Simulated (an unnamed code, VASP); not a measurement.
**Two plane-wave programs on C**

The input INCAR:

```
SYSTEM = C
PREC = Accurate ; ENCUT = 600
EDIFF = 1E-6 ; ISMEAR = 0
SIGMA = 0.05 ; LREAL = Auto
LASPH = .TRUE. ; NELM = 60
ALGO = Normal ; ISIF = 3
LWAVE = .FALSE. ; LCHARG = .FALSE.
GGA = PS ; IBRION = 2
NSW = 100 ; EDIFFG = -0.01
```

The input KPOINTS:

```
Automatic mesh
0
G
  6 6 4
  0 0 0
```

POSCAR

```
C
1.0
   -2.4263873541      2.4263873541      2.4263873541
    2.4263873541     -2.4263873541      2.4263873541
    4.8527747083      4.8527747083      0.0000000000
C
16
Direct
    0.3255598828      0.0009100057     -0.0001485995
    0.8255598828      0.5009100057      0.4998514005
    0.3376227789      0.3382643044      0.3372056992
    0.8333270961      0.8237042125      0.8395832909
    0.0002684802      0.3262014083     -0.0001485995
    0.5002684802      0.8262014083      0.4998514005
    0.8376227789      0.8382643044      0.1624971018
    0.3376227789      0.3382643044      0.6624971018
    0.0002684802      0.6756186031     -0.0001485995
    0.5002684802      0.1756186031      0.4998514005
    0.1629141815      0.1635557070      0.1624971018
    0.6629141815      0.6635557070      0.6624971018
    0.6749770776      0.0009100057     -0.0001485995
    0.1749770776      0.5009100057      0.4998514005
    0.6629141815      0.6635557070      0.3372056992
    0.1629141815      0.1635557070      0.8372056992
```

Input for the unnamed code:

```yaml
crystal:
  lattice:
    - [-2.4263873541, 2.4263873541, 2.4263873541]
    - [2.4263873541, -2.4263873541, 2.4263873541]
    - [4.8527747083, 4.8527747083, 0.0]
  atoms:
    - { symbol: C, position: [0.3255598828, 0.0009100057, -0.0001485995] }
    - { symbol: C, position: [0.8255598828, 0.5009100057, 0.4998514005] }
    - { symbol: C, position: [0.3376227789, 0.3382643044, 0.3372056992] }
    - { symbol: C, position: [0.8333270961, 0.8237042125, 0.8395832909] }
    - { symbol: C, position: [0.0002684802, 0.3262014083, -0.0001485995] }
    - { symbol: C, position: [0.5002684802, 0.8262014083, 0.4998514005] }
    - { symbol: C, position: [0.8376227789, 0.8382643044, 0.1624971018] }
    - { symbol: C, position: [0.3376227789, 0.3382643044, 0.6624971018] }
    - { symbol: C, position: [0.0002684802, 0.6756186031, -0.0001485995] }
    - { symbol: C, position: [0.5002684802, 0.1756186031, 0.4998514005] }
    - { symbol: C, position: [0.1629141815, 0.163555707, 0.1624971018] }
    - { symbol: C, position: [0.6629141815, 0.663555707, 0.6624971018] }
    - { symbol: C, position: [0.6749770776, 0.0009100057, -0.0001485995] }
    - { symbol: C, position: [0.1749770776, 0.5009100057, 0.4998514005] }
    - { symbol: C, position: [0.6629141815, 0.663555707, 0.3372056992] }
    - { symbol: C, position: [0.1629141815, 0.163555707, 0.8372056992] }
basis:
  ecutwfc: 420
kpoints:
  mp_grid: { grid: [6, 6, 4] }
hamiltonian:
  xc: pbesol
scf:
  occupations: { method: gaussian, width: 0.05 }
output:
  forces: true
  stress: true
  eigenvalues: true
relax:
  adjacent_minimum: "off"
  f_tol: 0.01
  max_steps: 80
  cell: { stress_tol: 0.1 }
```

Change from the starting cell: atom 4 moved 0.06 Å; relaxed back.

Alike in both runs: task relaxation of cell and atoms; functional PBEsol; k mesh 6 × 6 × 4; occupations gaussian, width 0.05 eV; no spin polarisation.

|  | VASP | unnamed code |
| --- | --- | --- |
| version | VASP 6.6.1 | unnamed code |
| potentials or method | VASP PAW PBE potentials, release 64 (C) | scalar-relativistic, plane waves, PAW |
| plane-wave cutoff (eV) | 600 | 420 |
| valence electrons in the cell | 64 | 64 |

|  | VASP | unnamed code | unnamed code less VASP |
| --- | --- | --- | --- |
| gap on the k mesh at the Fermi level, each at its own relaxed structure (eV) | 2.89 | 2.90 | +0.013 |
| relaxed volume (Å³/atom) | 7.15 | 7.14 | -0.007 |
| relaxed length of the cell vector where the two differ most in proportion (Å) | 4.204 | 4.202 | -0.0015 |

VASP's potentials were made for PBE, not for PBEsol.

How long it took:

- unnamed code: 44 s of wall time on 2 threads of an Intel Xeon 6975P-C (Granite Rapids), started by `dft run input.yaml --threads 2 --pin off --max-ram 5120MiB --backend cpu --events-out ev --progress --plain --runs-dir out`.

Each run was timed once on a host shared with other jobs, which can slow it. The unnamed code's time covers its whole relaxation, of 5 steps. The unnamed code was a development build.
